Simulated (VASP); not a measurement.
# AlN in VASP: single point with PBE+D3(BJ)

Aim: the single point of AlN with PBE+D3(BJ).

Everything below comes from runs of VASP 6.6.1. Logs are shortened: lines on timing, memory, paths and dates and some standing lists are left out, and cuts for length are marked.

### Step 1. The cell of the first run

The cell holds a slab with vacuum, 4 atoms: a = 3.121 Å, b = 3.121 Å, c = 17.500 Å, α = 90.00°, β = 90.00°, γ = 120.00°.

### Step 2. Single point, PBE+D3(BJ) (layers slid over each other)

The input, INCAR:

```
SYSTEM = AlN
  PREC = Accurate
  ENCUT = 520
  EDIFF = 1E-6
  ISMEAR = 0
  SIGMA = 0.05
  LREAL = .False.
  LASPH = .True.
  NELM = 120
  ALGO = Normal
  ISIF = 2
  LWAVE = .False.
  LCHARG = .False.
  LDIPOL = .True.
  IDIPOL = 3
  DIPOL = 0.5 0.5 0.371
  GGA = PE
  IVDW = 12
  NBANDS = 16
  GGA_COMPAT = .False.
  NELMDL = -8
```

The input, KPOINTS:

```
Automatic mesh
0
Gamma
  9 9 1
  0 0 0
```

The input, POSCAR:

```
AlN
1.0
    3.1210850460      0.0000000000      0.0000000000
   -1.5605425230      2.7029389372      0.0000000000
    0.0000000000      0.0000000000     17.5000000000
Al N
2 2
Direct
    0.3333333333      0.6666666667      0.2571428571
    0.3333333333      1.1666666667      0.4857142857
    0.6666666667      0.3333333333      0.2571428571
    0.6666666667      0.8333333333      0.4857142857
```

Potentials or basis: VASP PAW PBE potentials, release 64 (Al, N).

Started as:

```console
$ cat potpaw_PBE.64/Al/POTCAR potpaw_PBE.64/N/POTCAR > POTCAR
$ mpirun -np 1 vasp_std > vasp.out
```

OUTCAR:

```text
SYSTEM = AlN
   PREC = Accurate
   ENCUT = 520
   EDIFF = 1E-6
   ISMEAR = 0
   LREAL = .False.
   LASPH = .True.
   NELM = 120
   ISIF = 2
   GGA = PE
   IVDW = 12
   NELMDL = -8
 IVDW          = 12

 ion  position               nearest neighbor table
   1  0.333  0.667  0.257-   3 1.80   3 1.80   3 1.80
   2  0.333  0.167  0.486-   4 1.80   4 1.80   4 1.80
   3  0.667  0.333  0.257-   1 1.80   1 1.80   1 1.80
   4  0.667  0.833  0.486-   2 1.80   2 1.80   2 1.80

  LATTYP: Found a hexagonal cell.
 ALAT       =     3.1210850460
 C/A-ratio  =     5.6070243976

  Lattice vectors:

 A1 = (   3.1210850460,   0.0000000000,   0.0000000000)
 A2 = (  -1.5605425230,   2.7029389372,   0.0000000000)
 A3 = (   0.0000000000,   0.0000000000,  17.5000000000)

Analysis of symmetry for initial positions (statically):
=====================================================================
 Subroutine PRICEL returns:
 Original cell was already a primitive cell.

 Routine SETGRP: Setting up the symmetry group for a
 hexagonal supercell.

 Subroutine GETGRP returns: Found  4 space group operations
 (whereof  2 operations were pure point group operations)
 out of a pool of 24 trial point group operations.

The static configuration has the point symmetry C_1h.
 The point group associated with its full space group is C_2v.

Analysis of symmetry for dynamics (positions and initial velocities):
=====================================================================
 Subroutine PRICEL returns:
 Original cell was already a primitive cell.

 Routine SETGRP: Setting up the symmetry group for a
 hexagonal supercell.

 Subroutine GETGRP returns: Found  4 space group operations
 (whereof  2 operations were pure point group operations)
 out of a pool of 24 trial point group operations.

The dynamic configuration has the point symmetry C_1h.
 The point group associated with its full space group is C_2v.

 Subroutine INISYM returns: Found  4 space group operations
 (whereof  2 operations are pure point group operations),
 and found     1 'primitive' translations

----------------------------------------------------------------------------------------

                                     Primitive cell

  volume of cell :     147.6318

  direct lattice vectors                    reciprocal lattice vectors
     3.121085046  0.000000000  0.000000000     0.320401394  0.184983831  0.000000000
    -1.560542523  2.702938937  0.000000000     0.000000000  0.369967662  0.000000000
     0.000000000  0.000000000 17.500000000     0.000000000  0.000000000  0.057142857
[... 98 lines left out ...]
   NELECT =      16.0000    total number of electrons
   NUPDOWN=      -1.0000    fix difference up-down
   EMIN   =  10.00;   EMAX   =-10.00  energy-range for DOS
   EFERMI =   0.00;   METHOD = LEGACY
   ISMEAR =     0;   SIGMA  =   0.05  broadening in eV -4-tet -1-fermi 0-gaus
   EFERMI_NEDOS =   21; number of points for ismear=-14 and -15
   IALGO  =     38    algorithm
   IMIX   =      4    mixing-type and parameters
     AMIX     =   0.40;   BMIX     =  1.00
     AMIX_MAG =   1.60;   BMIX_MAG =  1.00
  volume/ion in A,a.u.               =      36.91       249.07
  Fermi-wavevector in a.u.,A,eV,Ry     =   0.780527  1.474983  8.288984  0.609223
  Thomas-Fermi vector in A             =   1.883857
   LORBIT       =      0    0 simple, 1 ext, 2 COOP (PROOUT), +10 PAW based schemes
   GGA     = PE    functional components
   LHFCALC =     F    Hartree Fock is set to
   AEXX    =    0.0000 exact exchange contribution
   IVDW    =    12    specifies the selected vdW correction
   LEPSILON=     F    determine dielectric tensor
   LRPA    =     F    only Hartree local field effects (RPA)
 non-spin polarized calculation
 Gauss-broadening in eV      SIGMA  =   0.05
  energy-cutoff  :      520.00
  volume of cell :      147.63
 maximum number of plane-waves:      4006
   NGX = 11   NGY = 11   NGZ = 65

 dipolmoment           0.000000      0.000000      0.000308 electrons x Angstroem

 number of electron      15.9999999 magnetization

 dipolmoment           0.000000      0.000000     -0.000003 electrons x Angstroem

 Free energy of the ion-electron system (eV)
  ---------------------------------------------------
  ext. energy  EPLUGINS =         0.00000000
  ---------------------------------------------------
  free energy    TOTEN  =       -27.76492349 eV

  energy without entropy =      -27.76492349  energy(sigma->0) =      -27.76492349

 E-fermi :  -1.8346     XC(G=0):  -4.2949

 val. band max:       -2.0645245397   @ k =   0.3333   0.3333   0.0000
 cond. band min:       0.4364043444   @ k =   0.0000   0.0000   0.0000
 fundamental gap:      2.5009288841
 Fermi energy:        -1.8345945776

 k-point     1 :       0.0000    0.0000    0.0000
  band No.  band energies     occupation
      1     -15.8287      2.00000
      2     -15.7733      2.00000
      3      -4.7651      2.00000
      4      -3.9977      2.00000
      5      -2.8171      2.00000
      6      -2.8155      2.00000
[... 433 lines left out ...]
      3      -6.4033      2.00000
      4      -6.3783      2.00000
      5      -4.8850      2.00000
      6      -4.8559      2.00000
[... 8 lines left out ...]
     15       7.0193      0.00000
     16       7.9898      0.00000

 [... further k-points ...]

------------------------ aborting loop because EDIFF is reached ----------------------------------------

 vacuum level on the upper side and lower side of the slab       (xc-potential included)        -0.159        -0.163

 Edisp (eV)   -0.49366

 E8    (eV) :    -0.1974

  FORCE on cell =-STRESS in cart. coord.  units (eV):
  Direction    XX          YY          ZZ          XY          YZ          ZX
  --------------------------------------------------------------------------------------
  -------------------------------------------------------------------------------------
  Total      -0.11728    -0.02631    -0.52892    -0.07878     0.00000     0.00000
  in kB      -1.27277    -0.28556    -5.74011    -0.85495     0.00000     0.00000
  external pressure =       -2.43 kB  Pullay stress =        0.00 kB

 VOLUME and BASIS-vectors are now :
 -----------------------------------------------------------------------------
  energy-cutoff  :      520.00
  volume of cell :      147.63
      direct lattice vectors                 reciprocal lattice vectors
     3.121085046  0.000000000  0.000000000     0.320401394  0.184983831  0.000000000
    -1.560542523  2.702938937  0.000000000     0.000000000  0.369967662  0.000000000
     0.000000000  0.000000000 17.500000000     0.000000000  0.000000000  0.057142857

 POSITION                                       TOTAL-FORCE (eV/Angst)
 -----------------------------------------------------------------------------------
     -0.00000      1.80196      4.50000         0.015820      0.009134      0.132305
      0.78027      0.45049      8.50000         0.015820      0.009134     -0.132305
      1.56054      0.90098      4.50000        -0.015820     -0.009134     -0.007958
      0.78027      2.25245      8.50000        -0.015820     -0.009134      0.007958
 -----------------------------------------------------------------------------------
    total drift:                                0.000110      0.000065     -0.000067

  FREE ENERGIE OF THE ION-ELECTRON SYSTEM (eV)
  ---------------------------------------------------
  free  energy   TOTEN  =       -28.2585846328 eV

  energy  without entropy=      -28.2585846328  energy(sigma->0) =      -28.25858463

 vacuum level on the upper side and lower side of the slab         3.092         3.090
```

stdout:

```text
POSCAR found type information on POSCAR AlN
 POSCAR found :  2 types and       4 ions
 scaLAPACK will be used
 LDA part: xc-table for (Slater+PW92), standard interpolation
 POSCAR, INCAR and KPOINTS ok, starting setup
 FFT: planning ... GRIDC
 FFT: planning ... GRID_SOFT
 FFT: planning ... GRID
 WAVECAR not read
 entering main loop
```

It took 50 s on 1 thread of Intel Xeon 8481C, shared host; peak memory 0.29 GiB.

What came out:

```yaml
Free_energy: -28.2586 eV
Largest_force: 0.134 eV/Å
Band_gap_on_the_k_mesh: 2.50 eV (least direct gap 3.24 eV)
Dispersion_energy_per_atom: -0.123 eV
```

Forces in eV/Å, atoms in the order of the input:
```
Al   0.016  0.009  0.132
Al   0.016  0.009 -0.132
N   -0.016 -0.009 -0.008
N   -0.016 -0.009  0.008
```

Levels at points of the mesh, in eV from the valence-band top:
```csv
k point,band 4,band 5,band 6,band 7,band 8,band 9,band 10,band 11,band 12,band 13
"(0.00, 0.00, 0.00)",-1.93,-0.75,-0.75,-0.75,-0.74,2.50,3.76,4.97,5.90,6.27
```

Caveat: the cell differs from its parent crystal (layers slid over each other).
